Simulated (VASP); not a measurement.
# Ru2S3 in VASP: single point with PBE

Aim: the single point of Ru2S3 with PBE.

Program: VASP 6.6.1. These are calculated values, not measurements. Logs are shortened: lines on timing, memory, paths and dates and some standing lists are left out, and cuts for length are marked.

## 1. The cell of the first run

The typed cell holds 10 atoms: a = 3.564 Å, b = 6.173 Å, c = 7.442 Å, α = 90.00°, β = 90.00°, γ = 90.00°.

## 2. Single point, PBE

INCAR reads:

```
SYSTEM = Ru2S3
PREC = Accurate ; ENCUT = 520
EDIFF = 1E-7 ; ISMEAR = 0
SIGMA = 0.2 ; LREAL = .FALSE.
LASPH = .TRUE. ; NELM = 80
ALGO = Normal ; ISIF = 2
LWAVE = .FALSE. ; LCHARG = .FALSE.
GGA = PE ; NBANDS = 57
```

KPOINTS reads:

```
Automatic mesh
0
G
  6 4 4
  0 0 0
```

POSCAR reads:

```
Ru2S3
1.0
    1.7819294007     -3.0864080860     -0.0000865110
   -5.3457562187     -3.0863891677      0.0000352470
    0.0001897525     -0.0001864808     -7.4423808400
Ru S
4 6
Direct
    0.5001703103      0.4999680998      0.7018494819
    0.0001150133     -0.0000385329      0.7018970836
    0.4998810854      0.4999496651      0.2980987872
   -0.0001778354     -0.0000323890      0.2981403319
    0.0001352879      0.6666393349      0.8338091742
    0.5001041457      0.1666892096      0.8338036240
   -0.0000996207      0.6666727099      0.1661997893
    0.4998669311      0.1666279278      0.1661866774
    0.5000103220      0.8334337588      0.5000248562
    0.9999943606      0.3334235495      0.4999901944
```

Potentials or basis: VASP PAW PBE potentials, release 64 (Ru_pv, S).

Started as:

```
cat potpaw_PBE.64/Ru_pv/POTCAR potpaw_PBE.64/S/POTCAR > POTCAR
mpirun -np 1 vasp_std > vasp.out
```

OUTCAR:

```text
SYSTEM = Ru2S3
   PREC = Accurate
   ENCUT = 520
   EDIFF = 1E-7
   ISMEAR = 0
   LREAL = .FALSE.
   LASPH = .TRUE.
   NELM = 80
   ISIF = 2
   GGA = PE

 ion  position               nearest neighbor table
   1  0.500  0.500  0.702-   6 2.28   5 2.28   5 2.28  10 2.55  10 2.55   9 2.55   3 3.00
   2  0.000  1.000  0.702-   5 2.28   6 2.28   6 2.28   9 2.55   9 2.55  10 2.55   4 3.00
   3  0.500  0.500  0.298-   8 2.28   7 2.28   7 2.28  10 2.55  10 2.55   9 2.55   1 3.00
   4  1.000  1.000  0.298-   7 2.28   8 2.28   8 2.28   9 2.55   9 2.55  10 2.55   2 3.00
   5  0.000  0.667  0.834-   2 2.28   1 2.28   1 2.28   7 2.47
   6  0.500  0.167  0.834-   1 2.28   2 2.28   2 2.28   8 2.47
   7  1.000  0.667  0.166-   4 2.28   3 2.28   3 2.28   5 2.47
   8  0.500  0.167  0.166-   3 2.28   4 2.28   4 2.28   6 2.47
   9  0.500  0.833  0.500-   4 2.55   2 2.55   2 2.55   4 2.55   1 2.55   3 2.55
  10  1.000  0.333  0.500-   1 2.55   3 2.55   3 2.55   1 2.55   4 2.55   2 2.55

  LATTYP: Found a simple monoclinic cell.
 ALAT       =     3.5638725103
 B/A-ratio  =     1.7320359395
 C/A-ratio  =     2.8916126957
 COS(beta)  =    -0.6916979690

  Lattice vectors:

 A1 = (   1.7819294007,  -3.0864080860,  -0.0000865110)
 A2 = (   5.3457562187,   3.0863891677,  -0.0000352470)
 A3 = (  -3.5640485539,   6.1730026528,   7.4425538620)

Analysis of symmetry for initial positions (statically):
=====================================================================
 Subroutine PRICEL returns:
 Original cell was already a primitive cell.

 Routine SETGRP: Setting up the symmetry group for a
 simple monoclinic supercell.

 Subroutine GETGRP returns: Found  1 space group operations
 (whereof  1 operations were pure point group operations)
 out of a pool of  4 trial point group operations.

The static configuration has the point symmetry C_1 .

Analysis of symmetry for dynamics (positions and initial velocities):
=====================================================================
 Subroutine PRICEL returns:
 Original cell was already a primitive cell.

 Routine SETGRP: Setting up the symmetry group for a
 simple monoclinic supercell.

 Subroutine GETGRP returns: Found  1 space group operations
 (whereof  1 operations were pure point group operations)
 out of a pool of  4 trial point group operations.

The dynamic configuration has the point symmetry C_1 .

 Subroutine INISYM returns: Found  1 space group operations
 (whereof  1 operations are pure point group operations),
 and found     1 'primitive' translations

----------------------------------------------------------------------------------------

                                     Primitive cell

  volume of cell :     163.7243

  direct lattice vectors                    reciprocal lattice vectors
     1.781929401 -3.086408086 -0.000086511     0.140297350 -0.243000928  0.000009666
    -5.345756219 -3.086389168  0.000035247    -0.140298210 -0.081000794 -0.000001547
     0.000189752 -0.000186481 -7.442380840    -0.000002295  0.000002441 -0.134365605

  length of vectors
     3.563872510  6.172755272  7.442380845     0.280593652  0.162002211  0.134365605

  position of ions in fractional coordinates (direct lattice)
     0.500170310  0.499968100  0.701849482
     0.000115013  0.999961467  0.701897084
     0.499881085  0.499949665  0.298098787
     0.999822165  0.999967611  0.298140332
     0.000135288  0.666639335  0.833809174
     0.500104146  0.166689210  0.833803624
     0.999900379  0.666672710  0.166199789
     0.499866931  0.166627928  0.166186677
     0.500010322  0.833433759  0.500024856
     0.999994361  0.333423549  0.499990194

  ion indices of the primitive-cell ions
   primitive index   ion index
                 1           1
                 2           2
                 3           3
                 4           4
                 5           5
                 6           6
                 7           7
                 8           8
                 9           9
                10          10

----------------------------------------------------------------------------------------

 KPOINTS: Automatic mesh

Automatic generation of k-mesh.
 Grid dimensions read from file:
 generate k-points for:    6    4    4

 Generating k-lattice:

  Cartesian coordinates                     Fractional coordinates (reciprocal lattice)
     0.023382892 -0.040500155  0.000001611     0.166666667 -0.000000000 -0.000000000
    -0.035074552 -0.020250198 -0.000000387     0.000000000  0.250000000  0.000000000
    -0.000000574  0.000000610 -0.033591401     0.000000000  0.000000000  0.250000000

  Length of vectors
     0.046765609  0.040500553  0.033591401

  Shift w.r.t. Gamma in fractional coordinates (k-lattice)
     0.000000000  0.000000000  0.000000000

 Subroutine IBZKPT returns following result:
 ===========================================

 Found     52 irreducible k-points:

 Following reciprocal coordinates:
            Coordinates               Weight
  0.000000  0.000000  0.000000      1.000000
  0.166667  0.000000 -0.000000      2.000000
  0.333333  0.000000 -0.000000      2.000000
  0.500000  0.000000 -0.000000      1.000000
 -0.000000  0.250000  0.000000      2.000000
  0.166667  0.250000  0.000000      2.000000
[... 16 lines left out ...]
  0.166667  0.250000  0.250000      2.000000
 -0.166667  0.250000 -0.250000      2.000000
 [... further k-points ...]
   k-points           NKPTS =     52   k-points in BZ     NKDIM =     52   number of bands    NBANDS=     57
   number of dos      NEDOS =    301   number of ions     NIONS =     10
   total plane-waves  NPLWV =  75264
   dimension x,y,z NGX =    28 NGY =   48 NGZ =   56
   dimension x,y,z NGXF=    56 NGYF=   96 NGZF=  112
   ions per type =               4   6
   NGX,Y,Z   is equivalent  to a cutoff of  13.06, 12.93, 12.51 a.u.
   NGXF,Y,Z  is equivalent  to a cutoff of  26.12, 25.85, 25.02 a.u.
 SYSTEM =  Ru2S3
   PREC   = accura    normal or accurate (medium, high low for compatibility)
   ISTART =      0    job   : 0-new  1-cont  2-samecut
   ICHARG =      2    charge: 1-file 2-atom 10-const
   ISPIN  =      1    spin polarized calculation?
   LNONCOLLINEAR =      F non collinear calculations
   LSORBIT =      F    spin-orbit coupling
   LASPH  =      T    aspherical Exc in radial PAW
   ENCUT  =  520.0 eV  38.22 Ry    6.18 a.u.   6.63 11.48 13.84*2*pi/ulx,y,z
   NELM   =     80;   NELMIN=  2; NELMDL= -5     # of ELM steps
   EDIFF  = 0.1E-06   stopping-criterion for ELM
   LREAL  =      F    real-space projection
   EDIFFG = 0.1E-05   stopping-criterion for IOM
   NSW    =      0    number of steps for IOM
   IBRION =     -1    ionic relax: 0-MD 1-quasi-New 2-CG
   NFREE  =      0    steps in history (QN), initial steepest desc. (CG)
   ISIF   =      2    stress and relaxation
   ISYM   =      2    0-nonsym 1-usesym 2-fastsym
   POTIM  = 0.5000    time-step for ionic-motion
   TEBEG  =    0.0;   TEEND  =   0.0 temperature during run
   PSTRESS=    0.0 pullay stress
   NELECT =      92.0000    total number of electrons
   NUPDOWN=      -1.0000    fix difference up-down
   EMIN   =  10.00;   EMAX   =-10.00  energy-range for DOS
   EFERMI =   0.00;   METHOD = LEGACY
   ISMEAR =     0;   SIGMA  =   0.20  broadening in eV -4-tet -1-fermi 0-gaus
   EFERMI_NEDOS =   21; number of points for ismear=-14 and -15
   IALGO  =     38    algorithm
   IMIX   =      4    mixing-type and parameters
     AMIX     =   0.40;   BMIX     =  1.00
     AMIX_MAG =   1.60;   BMIX_MAG =  1.00
  volume/ion in A,a.u.               =      16.37       110.49
  Fermi-wavevector in a.u.,A,eV,Ry     =   1.350931  2.552889 24.830820  1.825014
  Thomas-Fermi vector in A             =   2.478394
   LORBIT       =      0    0 simple, 1 ext, 2 COOP (PROOUT), +10 PAW based schemes
   GGA     = PE    functional components
   LHFCALC =     F    Hartree Fock is set to
   AEXX    =    0.0000 exact exchange contribution
   IVDW    =     0    specifies the selected vdW correction
   LEPSILON=     F    determine dielectric tensor
   LRPA    =     F    only Hartree local field effects (RPA)
 non-spin polarized calculation
 Gauss-broadening in eV      SIGMA  =   0.20
  energy-cutoff  :      520.00
  volume of cell :      163.72
 maximum number of plane-waves:      4438
 NGX is ok and might be reduce to    28
   NGX = 13   NGY = 23   NGZ = 27

 number of electron      92.0000025 magnetization

 Free energy of the ion-electron system (eV)
  ---------------------------------------------------
  ext. energy  EPLUGINS =         0.00000000
  ---------------------------------------------------
  free energy    TOTEN  =       -64.12786242 eV

  energy without entropy =      -64.09220031  energy(sigma->0) =      -64.11003137

 E-fermi :   8.4550     XC(G=0): -11.3671

 val. band max:        8.4236211827   @ k =  -0.0000   0.2500   0.5000
 cond. band min:       8.4705560887   @ k =   0.3333   0.2500  -0.0000
 fundamental gap:      0.0469349060
 Fermi energy:         8.4549874838

 k-point     1 :       0.0000    0.0000    0.0000
  band No.  band energies     occupation
      1     -34.2851      2.00000
      2     -34.2735      2.00000
      3     -34.2423      2.00000
      4     -34.2325      2.00000
      5     -34.2306      2.00000
      6     -34.2293      2.00000
[... 49 lines left out ...]
     56      11.4630      0.00000
     57      12.0005      0.00000

 k-point     2 :       0.1667    0.0000   -0.0000
  band No.  band energies     occupation
      1     -34.2806      2.00000
      2     -34.2693      2.00000
      3     -34.2507      2.00000
      4     -34.2405      2.00000
      5     -34.2396      2.00000
      6     -34.2332      2.00000
[... 49 lines left out ...]
     56      11.5135      0.00000
     57      13.2889      0.00000
[... 1258 lines left out ...]
     56      11.4457      0.00000
     57      13.9708      0.00000

 k-point    24 :      -0.1667    0.2500   -0.2500
  band No.  band energies     occupation
      1     -34.2752      2.00000
      2     -34.2642      2.00000
      3     -34.2475      2.00000
      4     -34.2471      2.00000
      5     -34.2375      2.00000
      6     -34.2371      2.00000
[... 49 lines left out ...]
     56      11.4457      0.00000
     57      13.9708      0.00000

 [... further k-points ...]
[... 5 lines left out ...]
  --------------------------------------------------------------------------------------
  -------------------------------------------------------------------------------------
  Total       -0.1782054     -0.1780599     -0.0862662     -0.0012240     -0.0030159      0.0021764
  in kB       -1.7438872     -1.7424633     -0.8441865     -0.0119774     -0.0295130      0.0212980
  external PRESSURE =      -1.4435123 kB  Pullay stress =       0.0000000 kB

 VOLUME and BASIS-vectors are now :
 -----------------------------------------------------------------------------
  energy-cutoff  :      520.00
  volume of cell :      163.72
      direct lattice vectors                 reciprocal lattice vectors
     1.781929401 -3.086408086 -0.000086511     0.140297350 -0.243000928  0.000009666
    -5.345756219 -3.086389168  0.000035247    -0.140298210 -0.081000794 -0.000001547
     0.000189752 -0.000186481 -7.442380840    -0.000002295  0.000002441 -0.134365605

 POSITION                                       TOTAL-FORCE (eV/Angst)
 -----------------------------------------------------------------------------------
     -1.78131     -3.08696     -5.22346         0.000334      0.001341      0.006190
     -5.34521     -3.08676     -5.22375        -0.000172     -0.000226      0.009076
     -1.78180     -3.08593     -2.21859        -0.000048     -0.000442     -0.009796
     -3.56391     -6.17220     -2.21893         0.002091     -0.000619     -0.006860
     -3.56329     -2.05808     -6.20550        -0.002074     -0.000831      0.012929
      0.00023     -2.05815     -6.20552         0.001585      0.001476      0.012420
     -1.78209     -5.14374     -1.23699         0.001427      0.000751     -0.012033
      0.00001     -2.05710     -1.23686        -0.002215     -0.001158     -0.012658
     -3.56426     -4.11563     -3.72139        -0.000443      0.000191      0.000841
     -0.00039     -4.11556     -3.72119        -0.000484     -0.000483     -0.000110
 -----------------------------------------------------------------------------------
    total drift:                                0.000133      0.000075     -0.000020

  FREE ENERGIE OF THE ION-ELECTRON SYSTEM (eV)
  ---------------------------------------------------
  free  energy   TOTEN  =       -64.1278624242 eV

  energy  without entropy=      -64.0922003122  energy(sigma->0) =      -64.11003137
```

It took 6.6 min on 1 thread of Intel Xeon Platinum 8375C at 2.90GHz (Ice Lake), shared host; peak memory 0.48 GiB.

Results:

```yaml
Free_energy: -64.1279 eV
Pressure: -0.1 GPa
Largest_force: 0.013 eV/Å
Band_gap_on_the_k_mesh: zero (band 46 reaches 8.71 eV, above the bottom of band 47 at 8.25 eV)
```

Forces on the atoms (eV/Å):
```
Ru   0.000  0.001  0.006
Ru   0.000  0.000  0.009
Ru   0.000  0.000 -0.010
Ru   0.002 -0.001 -0.007
S   -0.002 -0.001  0.013
S    0.002  0.001  0.012
S    0.001  0.001 -0.012
S   -0.002 -0.001 -0.013
S    0.000  0.000  0.001
S    0.000  0.000  0.000
```

Stress tensor (GPa, compression positive):
```
-0.17  0.00  0.00
 0.00 -0.17  0.00
 0.00  0.00 -0.08
```

Levels at points of the mesh, in eV from the Fermi level:
```
           k point  band 42  band 43  band 44  band 45  band 46  band 47  band 48  band 49  band 50  band 51
(0.00, 0.00, 0.00)    -1.18    -1.11    -1.00    -0.91    -0.67     0.88     0.94     1.16     2.29     2.59
(0.50, 0.00, 0.00)    -1.23    -0.73    -0.73    -0.43    -0.43     0.15     0.15     1.04     1.04     1.85
(0.00, 0.50, 0.00)    -0.72    -0.53    -0.53    -0.49    -0.49     1.15     1.15     1.26     1.26     2.11
(0.50, 0.50, 0.00)    -1.00    -0.91    -0.91    -0.67    -0.67     0.88     0.88     0.94     0.94     1.16
(0.00, 0.00, 0.50)    -1.06    -1.03    -0.96    -0.78     0.26     0.39     0.43     0.51     1.49     1.49
(0.50, 0.00, 0.50)    -0.98    -0.88    -0.88    -0.88    -0.88     0.81     0.81     0.89     0.89     1.71
(0.00, 0.50, 0.50)    -1.26    -0.48    -0.48    -0.17    -0.17     1.06     1.06     1.32     1.32     1.65
(0.50, 0.50, 0.50)    -1.03    -0.96    -0.96    -0.78    -0.78     0.39     0.39     0.51     0.51     1.60
```
